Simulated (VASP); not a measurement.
# ZrN (rocksalt type) (Fm-3m) in VASP: a series of runs

The runs below take ZrN (rocksalt type) through relaxation of cell and atoms, with PBE.

Everything below comes from runs of VASP 6.6.1. Logs are shortened: lines on timing, memory, paths and dates and some standing lists are left out, and cuts for length are marked.

## 1. The cell of the first run

The structure is cubic, space group Fm-3m (No. 225). Conventional cell: a = 4.309 Å, b = 4.309 Å, c = 4.309 Å, α = 90.00°, β = 90.00°, γ = 90.00°. Within 2.9 Å of Zr (site symmetry m-3m) lie 6 N at 2.15 Å. Within 2.9 Å of N (site symmetry m-3m) lie 6 Zr at 2.15 Å.

## 2. Relaxation of cell and atoms, PBE

Contents of INCAR:

```
PREC = Accurate
ENCUT = 600
EDIFF = 1E-7
ISMEAR = -1
SIGMA = 0.08
LREAL = F
LASPH = T
NELM = 120
ALGO = Normal
ISIF = 3
LWAVE = F
LCHARG = F
GGA = PE
IBRION = 2
NSW = 60
EDIFFG = -0.005
GGA_COMPAT = F
NELMIN = 4
```

Contents of KPOINTS:

```
regular mesh
0
Gamma
  16 16 16
```

Contents of POSCAR:

```
ZrN
1.0
    0.0000000000      2.1544346900      2.1544346900
    2.1544346900      0.0000000000      2.1544346900
    2.1544346900      2.1544346900      0.0000000000
Zr N
1 1
Direct
    0.0000000000      0.0000000000      0.0000000000
    0.5000000000      0.5000000000      0.5000000000
```

Potentials or basis: VASP PAW PBE potentials, release 64 (Zr_sv, N).

The run is started by

```console
$ cat potpaw_PBE.64/Zr_sv/POTCAR potpaw_PBE.64/N/POTCAR > POTCAR
$ mpirun -np 1 vasp_std > vasp.out
```

OUTCAR:

```text
PREC = Accurate
   ENCUT = 600
   EDIFF = 1E-7
   ISMEAR = -1
   LREAL = F
   LASPH = T
   NELM = 120
   ISIF = 3
   GGA = PE
   IBRION = 2
   NSW = 60
   EDIFFG = -0.005
   NELMIN = 4

 ion  position               nearest neighbor table
   1  0.000  0.000  0.000-   2 2.15   2 2.15   2 2.15   2 2.15   2 2.15   2 2.15
   2  0.500  0.500  0.500-   1 2.15   1 2.15   1 2.15   1 2.15   1 2.15   1 2.15

  LATTYP: Found a face centered cubic cell.
 ALAT       =     4.3088693800

  Lattice vectors:

 A1 = (   0.0000000000,   2.1544346900,   2.1544346900)
 A2 = (   2.1544346900,   0.0000000000,   2.1544346900)
 A3 = (   2.1544346900,   2.1544346900,   0.0000000000)

Analysis of symmetry for initial positions (statically):
=====================================================================
 Subroutine PRICEL returns:
 Original cell was already a primitive cell.

 Routine SETGRP: Setting up the symmetry group for a
 face centered cubic supercell.

 Subroutine GETGRP returns: Found 48 space group operations
 (whereof 48 operations were pure point group operations)
 out of a pool of 48 trial point group operations.

The static configuration has the point symmetry O_h .

Analysis of symmetry for dynamics (positions and initial velocities):
=====================================================================
 Subroutine PRICEL returns:
 Original cell was already a primitive cell.

 Routine SETGRP: Setting up the symmetry group for a
 face centered cubic supercell.

 Subroutine GETGRP returns: Found 48 space group operations
 (whereof 48 operations were pure point group operations)
 out of a pool of 48 trial point group operations.

The dynamic configuration has the point symmetry O_h .

 Subroutine INISYM returns: Found 48 space group operations
 (whereof 48 operations are pure point group operations),
 and found     1 'primitive' translations

----------------------------------------------------------------------------------------

                                     Primitive cell

  volume of cell :      20.0000

  direct lattice vectors                    reciprocal lattice vectors
     0.000000000  2.154434690  2.154434690    -0.232079442  0.232079442  0.232079442
     2.154434690  0.000000000  2.154434690     0.232079442 -0.232079442  0.232079442
     2.154434690  2.154434690  0.000000000     0.232079442  0.232079442 -0.232079442

  length of vectors
     3.046830758  3.046830758  3.046830758     0.401973384  0.401973384  0.401973384

  position of ions in fractional coordinates (direct lattice)
     0.000000000  0.000000000  0.000000000
     0.500000000  0.500000000  0.500000000

  ion indices of the primitive-cell ions
   primitive index   ion index
                 1           1
                 2           2

----------------------------------------------------------------------------------------

 KPOINTS: regular mesh

Automatic generation of k-mesh.
 Grid dimensions read from file:
 generate k-points for:   16   16   16

 Generating k-lattice:

  Cartesian coordinates                     Fractional coordinates (reciprocal lattice)
    -0.014504965  0.014504965  0.014504965     0.062500000  0.000000000  0.000000000
     0.014504965 -0.014504965  0.014504965     0.000000000  0.062500000  0.000000000
     0.014504965  0.014504965 -0.014504965     0.000000000  0.000000000  0.062500000

  Length of vectors
     0.025123337  0.025123337  0.025123337

  Shift w.r.t. Gamma in fractional coordinates (k-lattice)
     0.000000000  0.000000000  0.000000000

 Subroutine IBZKPT returns following result:
 ===========================================

 Found    145 irreducible k-points:

 Following reciprocal coordinates:
            Coordinates               Weight
  0.000000  0.000000  0.000000      1.000000
  0.062500  0.000000  0.000000      8.000000
  0.125000  0.000000  0.000000      8.000000
  0.187500  0.000000  0.000000      8.000000
  0.250000  0.000000  0.000000      8.000000
  0.312500  0.000000  0.000000      8.000000
[... 16 lines left out ...]
 -0.125000  0.062500  0.000000     24.000000
 -0.062500  0.062500  0.000000     12.000000
 [... further k-points ...]
   k-points           NKPTS =    145   k-points in BZ     NKDIM =    145   number of bands    NBANDS=     12
   number of dos      NEDOS =    301   number of ions     NIONS =      2
   total plane-waves  NPLWV =  13824
   dimension x,y,z NGX =    24 NGY =   24 NGZ =   24
   dimension x,y,z NGXF=    48 NGYF=   48 NGZF=   48
   ions per type =               1   1
   NGX,Y,Z   is equivalent  to a cutoff of  13.10, 13.10, 13.10 a.u.
   NGXF,Y,Z  is equivalent  to a cutoff of  26.19, 26.19, 26.19 a.u.
 SYSTEM =  unknown system
   PREC   = accura    normal or accurate (medium, high low for compatibility)
   ISTART =      0    job   : 0-new  1-cont  2-samecut
   ICHARG =      2    charge: 1-file 2-atom 10-const
   ISPIN  =      1    spin polarized calculation?
[... 64 lines left out ...]

 VOLUME and BASIS-vectors are now :
 -----------------------------------------------------------------------------
  energy-cutoff  :      600.00
  volume of cell :       20.00
      direct lattice vectors                 reciprocal lattice vectors
     0.000000000  2.154434690  2.154434690    -0.232079442  0.232079442  0.232079442
     2.154434690  0.000000000  2.154434690     0.232079442 -0.232079442  0.232079442
     2.154434690  2.154434690  0.000000000     0.232079442  0.232079442 -0.232079442

 POSITION                                       TOTAL-FORCE (eV/Angst)
 -----------------------------------------------------------------------------------
      0.00000      0.00000      0.00000        -0.000000     -0.000000     -0.000000
      2.15443      2.15443      2.15443         0.000000      0.000000      0.000000
 -----------------------------------------------------------------------------------
    total drift:                                0.000000     -0.000000     -0.000000

  FREE ENERGIE OF THE ION-ELECTRON SYSTEM (eV)
  ---------------------------------------------------
  free  energy   TOTEN  =       -19.5529840367 eV

  energy  without entropy=      -19.5413919522  energy(sigma->0) =      -19.54718799

--------------------------------------- Ionic step        2  -------------------------------------------

 number of electron      17.0000002 magnetization

 E-fermi :   7.2222     XC(G=0): -10.4956

 val. band max:        7.2203361845   @ k =   0.4375   0.1875   0.0625
 cond. band min:       7.2225482129   @ k =   0.1250   0.0000   0.0000
 fundamental gap:      0.0022120285
 Fermi energy:         7.2222105342

 k-point     1 :       0.0000    0.0000    0.0000
  band No.  band energies     occupation
      1     -43.4058      2.00000
      2     -21.2103      2.00000
      3     -21.2103      2.00000
      4     -21.2103      2.00000
      5      -7.1037      2.00000
      6       5.3167      2.00000
      7       5.3167      2.00000
      8       5.3167      2.00000
      9       6.9685      1.91950
     10       6.9685      1.91950
     11       6.9685      1.91950
     12       8.0745      0.00005

 k-point     2 :       0.0625    0.0000    0.0000
  band No.  band energies     occupation
      1     -43.4050      2.00000
      2     -21.2194      2.00000
      3     -21.2113      2.00000
      4     -21.2113      2.00000
      5      -7.0733      2.00000
      6       4.9884      2.00000
      7       5.1719      2.00000
      8       5.1719      2.00000
      9       7.0241      1.84502
     10       7.0398      1.81437
     11       7.0398      1.81437
     12       7.5984      0.01799
[... 424 lines left out ...]
 POSITION                                       TOTAL-FORCE (eV/Angst)
 -----------------------------------------------------------------------------------
      0.00000      0.00000      0.00000         0.000000     -0.000000      0.000000
      2.30284      2.30284      2.30284        -0.000000      0.000000     -0.000000
 -----------------------------------------------------------------------------------
    total drift:                                0.000000     -0.000000     -0.000000

  FREE ENERGIE OF THE ION-ELECTRON SYSTEM (eV)
  ---------------------------------------------------
  free  energy   TOTEN  =       -20.3732564017 eV

  energy  without entropy=      -20.3593615141  energy(sigma->0) =      -20.36630896

--------------------------------------- Ionic step        5  -------------------------------------------

 number of electron      16.9999998 magnetization

 Free energy of the ion-electron system (eV)
  ---------------------------------------------------
  ext. energy  EPLUGINS =         0.00000000
  ---------------------------------------------------
  free energy    TOTEN  =       -20.37395393 eV

  energy without entropy =      -20.36015385  energy(sigma->0) =      -20.36705389

 E-fermi :  11.8791     XC(G=0): -12.4650

 val. band max:       11.8657503810   @ k =   0.4375   0.1875   0.0625
 cond. band min:      11.8801351262   @ k =  -0.1250   0.0625   0.0000
 fundamental gap:      0.0143847453
 Fermi energy:        11.8791016684

 k-point     1 :       0.0000    0.0000    0.0000
  band No.  band energies     occupation
      1     -37.7383      2.00000
      2     -15.3668      2.00000
      3     -15.3668      2.00000
      4     -15.3668      2.00000
      5      -4.3670      2.00000
      6       9.2268      2.00000
      7       9.2268      2.00000
      8       9.2268      2.00000
      9      11.4770      1.98695
     10      11.4770      1.98695
     11      11.4770      1.98695
     12      13.4400      0.00000

 k-point     2 :       0.0625    0.0000    0.0000
  band No.  band energies     occupation
      1     -37.7332      2.00000
      2     -15.4148      2.00000
      3     -15.3704      2.00000
      4     -15.3704      2.00000
      5      -4.2887      2.00000
      6       8.8816      2.00000
      7       8.9937      2.00000
      8       8.9937      2.00000
      9      11.5976      1.94242
     10      11.5976      1.94242
     11      11.5993      1.94122
     12      13.7320      0.00000
[... 352 lines left out ...]
 POSITION                                       TOTAL-FORCE (eV/Angst)
 -----------------------------------------------------------------------------------
      0.00000      0.00000      0.00000         0.000000     -0.000000      0.000000
      2.29814      2.29814      2.29814        -0.000000      0.000000     -0.000000
 -----------------------------------------------------------------------------------
    total drift:                                0.000000     -0.000000     -0.000000

  FREE ENERGIE OF THE ION-ELECTRON SYSTEM (eV)
  ---------------------------------------------------
  free  energy   TOTEN  =       -20.3739539275 eV

  energy  without entropy=      -20.3601538467  energy(sigma->0) =      -20.36705389

 reached required accuracy - stopping structural energy minimisation
```

It took 54 s on 1 thread of Intel Xeon 6975P-C (Granite Rapids), shared host; peak memory 0.18 GiB.

What came out:

| Property | Result |
| --- | --- |
| Free energy | -20.3740 eV |
| Relaxed volume | 12.14 Å³/atom |
| Relaxed cell | a = 3.250 Å, b = 3.250 Å, c = 3.250 Å, α = 60.00°, β = 60.00°, γ = 60.00° |
| Space group after relaxing (to 0.1 Å) | Fm-3m (No. 225) |
| Pressure after relaxing | 0.0 GPa |
| Band gap on the k mesh | zero (an odd number of electrons rules out a gap without spin polarisation) |

Final structure:
```yaml
crystal:
  lattice:
    - [0.00000, 2.29814, 2.29814]
    - [2.29814, 0.00000, 2.29814]
    - [2.29814, 2.29814, 0.00000]
  atoms:
    - { symbol: Zr, position: [0.00000, 0.00000, 0.00000] }
    - { symbol: N, position: [0.50000, 0.50000, 0.50000] }
```

Levels at points of the mesh, in eV from the Fermi level:
```csv
k point,band 5,band 6,band 7,band 8,band 9,band 10,band 11,band 12
"(0.00, 0.00, 0.00)",-16.25,-2.65,-2.65,-2.65,-0.40,-0.40,-0.40,1.56
"(0.50, 0.00, 0.00)",-14.08,-7.63,-5.66,-5.66,2.98,3.04,3.04,4.71
"(0.50, 0.50, 0.00)",-15.71,-4.57,-3.45,-3.16,-3.16,3.33,4.47,4.47
```

Caveat: the volume moved by over 15 % at a fixed basis, so the end points are rough; an odd number of electrons without spin polarisation forces a metal; a magnetic or distorted state may lie lower.

## 3. Relaxation of cell and atoms, PBE, target pressure 110 GPa, at which the enthalpy is minimised

This run uses another cell than the first one, of 9.39 Å³/atom.

Contents of INCAR:

```
PREC     = Accurate       # precision mode
ENCUT    = 600            # plane-wave cutoff, eV
EDIFF    = 1E-7           # SCF threshold, eV
ISMEAR   = -1             # smearing method
SIGMA    = 0.08           # smearing width, eV
LREAL    = F              # projectors in reciprocal space
LASPH    = T              # aspherical terms in the spheres
NELM     = 120            # most SCF steps
ALGO     = Normal         # electronic algorithm
ISIF     = 3              # what is computed and relaxed
LWAVE    = F              # write WAVECAR
LCHARG   = F              # write CHGCAR
GGA      = PE             # functional
IBRION   = 2              # ionic algorithm
NSW      = 32             # ionic steps
EDIFFG   = -0.005         # ionic threshold
PSTRESS  = 1100.0       
GGA_COMPAT= F            
NELMIN   = 4
```

Contents of KPOINTS:

```
Automatic mesh
0
Gamma
  17 17 17
```

Contents of POSCAR:

```
ZrN
1.0
    0.0000000000      2.1096091322      2.1096091322
    2.1096091322      0.0000000000      2.1096091322
    2.1096091322      2.1096091322      0.0000000000
Zr N
1 1
Direct
    0.0000000000      0.0000000000      0.0000000000
    0.5000000000      0.5000000000      0.5000000000
```

Potentials or basis: VASP PAW PBE potentials, release 64 (Zr_sv, N).

The run is started by

```console
$ cat potpaw_PBE.64/Zr_sv/POTCAR potpaw_PBE.64/N/POTCAR > POTCAR
$ mpirun -np 1 vasp_std > vasp.out
```

Run time: 33 s. Hardware: 1 thread of Intel Xeon 6975P-C (Granite Rapids), shared host; peak memory 0.18 GiB.

It converged, with:

```yaml
Free_energy: -18.8662 eV
Relaxed_volume: 9.40 Å³/atom
Relaxed_cell: a = 2.984 Å, b = 2.984 Å, c = 2.984 Å, α = 60.00°, β = 60.00°, γ = 60.00°
Space_group_after_relaxing_to_0.1_Å: Fm-3m (No. 225)
Energy_change_on_relaxing_the_run_minimises_the_enthalpy: -5.3 meV/atom
Ionic_steps: 3
Pressure_after_relaxing: 110.0 GPa
Band_gap_on_the_k_mesh: zero (an odd number of electrons rules out a gap without spin polarisation)
```

Step by step:
| step | energy change (eV) | largest force (eV/Å) | pressure (GPa) | volume (Å³) |
| --- | --- | --- | --- | --- |
| 1 | 0.0000 | 0.0000 | 110.56 | 18.78 |
| 2 | -0.0602 | 0.0000 | 107.45 | 18.87 |
| 3 | -0.0107 | 0.0000 | 110.01 | 18.79 |

Final structure:
```
Zr N
1.0
     0.00000    2.11019    2.11019
     2.11019    0.00000    2.11019
     2.11019    2.11019    0.00000
Zr N
1 1
Direct
  0.00000 0.00000 0.00000
  0.50000 0.50000 0.50000
```

Levels at points of the mesh, in eV from the Fermi level:
| k point | band 6 | band 7 | band 8 | band 9 | band 10 | band 11 | band 12 |
| --- | --- | --- | --- | --- | --- | --- | --- |
| (0.00, 0.00, 0.00) | -2.98 | -2.98 | -2.98 | -0.57 | -0.57 | -0.57 | 2.18 |

Caveat: the cell is relaxed towards a set pressure, so the run minimises the enthalpy, not the energy; an odd number of electrons without spin polarisation forces a metal; a magnetic or distorted state may lie lower.

## 4. Relaxation of cell and atoms, PBE, target pressure 110 GPa, at which the enthalpy is minimised

This run uses another cell than the first one, of 9.46 Å³/atom.

Contents of INCAR:

```
ALGO = Normal
EDIFF = 1E-7
EDIFFG = -0.005
ENCUT = 600
GGA = PE
GGA_COMPAT = False
IBRION = 2
ISIF = 3
ISMEAR = -1
LASPH = True
LCHARG = False
LREAL = False
LWAVE = False
NELM = 120
NELMIN = 4
NSW = 60
PREC = Accurate
PSTRESS = 1100.0
SIGMA = 0.08
```

Contents of KPOINTS:

```
k-points
0
Gamma
  17 17 17
```

Contents of POSCAR:

```
ZrN
1.0
    0.0000000000      2.1148096538      2.1148096538
    2.1148096538      0.0000000000      2.1148096538
    2.1148096538      2.1148096538      0.0000000000
Zr N
1 1
Direct
    0.0000000000      0.0000000000      0.0000000000
    0.5000000000      0.5000000000      0.5000000000
```

The run is started by

```console
$ cat potpaw_PBE.64/Zr_sv/POTCAR potpaw_PBE.64/N/POTCAR > POTCAR
$ mpirun -np 1 vasp_std > vasp.out
```

It took 35 s on 1 thread of Intel Xeon 6975P-C (Granite Rapids), shared host; peak memory 0.18 GiB.

It converged, with:

| Quantity | Value |
| --- | --- |
| Free energy | -18.8677 eV |
| Relaxed volume | 9.40 Å³/atom |
| Relaxed cell | a = 2.984 Å, b = 2.984 Å, c = 2.984 Å, α = 60.00°, β = 60.00°, γ = 60.00° |
| Space group after relaxing (to 0.1 Å) | Fm-3m (No. 225) |
| Energy change on relaxing (the run minimises the enthalpy) | +41.1 meV/atom |
| Ionic steps | 3 |
| Pressure after relaxing | 109.9 GPa |
| Band gap on the k mesh | zero (an odd number of electrons rules out a gap without spin polarisation) |

The path:
| step | energy change (eV) | largest force (eV/Å) | pressure (GPa) | volume (Å³) |
| --- | --- | --- | --- | --- |
| 1 | 0.0000 | 0.0000 | 105.71 | 18.92 |
| 2 | 0.5044 | 0.0000 | 131.13 | 18.23 |
| 3 | 0.0821 | 0.0000 | 109.94 | 18.79 |

Final structure:
```cif
data_structure
_symmetry_space_group_name_H-M 'P 1'
_symmetry_Int_Tables_number 1
_cell_length_a 2.9843
_cell_length_b 2.9843
_cell_length_c 2.9843
_cell_angle_alpha 60.000
_cell_angle_beta 60.000
_cell_angle_gamma 60.000
_cell_volume 18.79
loop_
_atom_site_label
_atom_site_type_symbol
_atom_site_fract_x
_atom_site_fract_y
_atom_site_fract_z
_atom_site_occupancy
Zr1 Zr 0.00000 0.00000 0.00000 1
N1 N 0.50000 0.50000 0.50000 1
```

Levels at points of the mesh, in eV from the Fermi level:
| k point | band 6 | band 7 | band 8 | band 9 | band 10 | band 11 | band 12 |
| --- | --- | --- | --- | --- | --- | --- | --- |
| (0.00, 0.00, 0.00) | -2.98 | -2.98 | -2.98 | -0.57 | -0.57 | -0.57 | 2.18 |

Caveat: the cell is relaxed towards a set pressure, so the run minimises the enthalpy, not the energy; an odd number of electrons without spin polarisation forces a metal; a magnetic or distorted state may lie lower.

## 5. Overview

```csv
cell,k mesh,gap on the mesh (eV),pressure (GPa)
"relaxed from a = 3.047 Å, angles 60.0°, 2 atoms",16 × 16 × 16,none,0.0
"relaxed to 110 GPa from a = 2.983 Å, angles 60.0°, 2 atoms",17 × 17 × 17,none,110.0
"relaxed to 110 GPa from a = 2.991 Å, angles 60.0°, 2 atoms",17 × 17 × 17,none,109.9
```

Alike in all rows: task relaxation of cell and atoms; level PBE; potentials or basis VASP PAW PBE potentials, release 64 (Zr_sv, N); no spin polarisation; cutoff (eV) 600; smearing fermi-dirac 0.08 eV.

Caveats: an odd number of electrons without spin polarisation forces a metal; a magnetic or distorted state may lie lower; the cell is relaxed towards a set pressure, so the run minimises the enthalpy, not the energy (at least some runs); the volume moved by over 15 % at a fixed basis, so the end points are rough (at least some runs).

Absolute energies hang on the potentials; compare differences alone.

The gap in the log of VASP goes by the Fermi energy; the results here count the filled bands.